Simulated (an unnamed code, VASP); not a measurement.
## Two plane-wave programs on HfN

File INCAR:

```
SYSTEM = HfN
PREC = Accurate ; ENCUT = 520
EDIFF = 1E-6 ; ISMEAR = 0
SIGMA = 0.15 ; LREAL = .False.
LASPH = .True. ; NELM = 60
ALGO = Normal ; ISIF = 2
LWAVE = .False. ; LCHARG = .True.
LELF = .True. ; LVHAR = .True.
NBANDS = 14
```

KPOINTS

```
Automatic mesh
0
Gamma
  16 16 16
  0 0 0
```

The input POSCAR:

```
HfN
1.0
    0.0000000000      2.4548220000      2.4548220000
    2.4548220000      0.0000000000      2.4548220000
    2.4548220000      2.4548220000      0.0000000000
Hf N
1 1
Direct
    0.0000000000      0.0000000000      0.0000000000
    0.7235410937      0.7588196354      0.7588196354
```

Input for the unnamed code:

```yaml
crystal:
  lattice:
    - [0.0, 2.454822, 2.454822]
    - [2.454822, 0.0, 2.454822]
    - [2.454822, 2.454822, 0.0]
  atoms:
    - { symbol: Hf, position: [0.0, 0.0, 0.0] }
    - { symbol: "N", position: [0.7235410937, 0.7588196354, 0.7588196354] }
basis:
  ecutwfc: 420
kpoints:
  mp_grid: { grid: [16, 16, 16] }
hamiltonian:
  xc: lda
scf:
  occupations: { method: gaussian, width: 0.15 }
output:
  forces: true
  stress: true
  eigenvalues: true
```

Change from the starting cell: all N atoms moved +0.075 Å, as atom 2 towards its neighbour atom 1 (Hf) at 2.126 Å.

Alike in both runs: task single point; functional LDA; k mesh 16 × 16 × 16; occupations gaussian, width 0.15 eV; no spin polarisation.

|  | VASP | unnamed code |
| --- | --- | --- |
| version | VASP 6.6.1 | unnamed code |
| potentials or method | VASP PAW LDA potentials, release 64 (Hf_pv, N) | scalar-relativistic, plane waves, PAW |
| plane-wave cutoff (eV) | 520 | 420 |
| valence electrons in the cell | 15 | 31 |

The unnamed code gave:

```
gap on the k mesh at the Fermi level (eV)                     : none
pressure (GPa)                                                : -9.0
traceless stress, the component that is largest in VASP (GPa) : -2.37
rms of the force components (eV/Å)                            : 0.549
```

Q: Which values does VASP return?

A: gap on the k mesh at the Fermi level (eV): none; pressure (GPa): -9.3; traceless stress, the component that is largest in VASP (GPa): -2.40; rms of the force components (eV/Å): 0.553.

LDA's correlation is that of Perdew and Zunger in VASP and of Perdew and Wang (1992) in the unnamed code. Atom by atom the forces differ by 0.004 eV/Å (rms over components). A gap of «none» marks a metal or a gap that the smearing closes. VASP's potentials hold 15 valence electrons a cell and the unnamed code's 31, so a difference there can come from the potentials and not from the codes.

Spin-orbit coupling is off throughout.

Cost of the runs:

|  | unnamed code | VASP |
| --- | --- | --- |
| wall time | 20 s | not given |
| run on | 1 thread | 1 core |
| processor | Intel Xeon at 2.7 GHz | Intel Xeon Platinum 8259CL (Skylake/Cascade Lake) |
| launch command | `dft run input.yaml --threads 1 --pin off --max-ram 2560MiB --backend cpu --events-out ev --progress --plain --runs-dir out` | `mpirun -np 1 vasp_std > vasp.out` |

Each time is that of a single run on a host shared with other jobs, which can slow it. A time includes anything else that the run computed. The unnamed code was a development build.
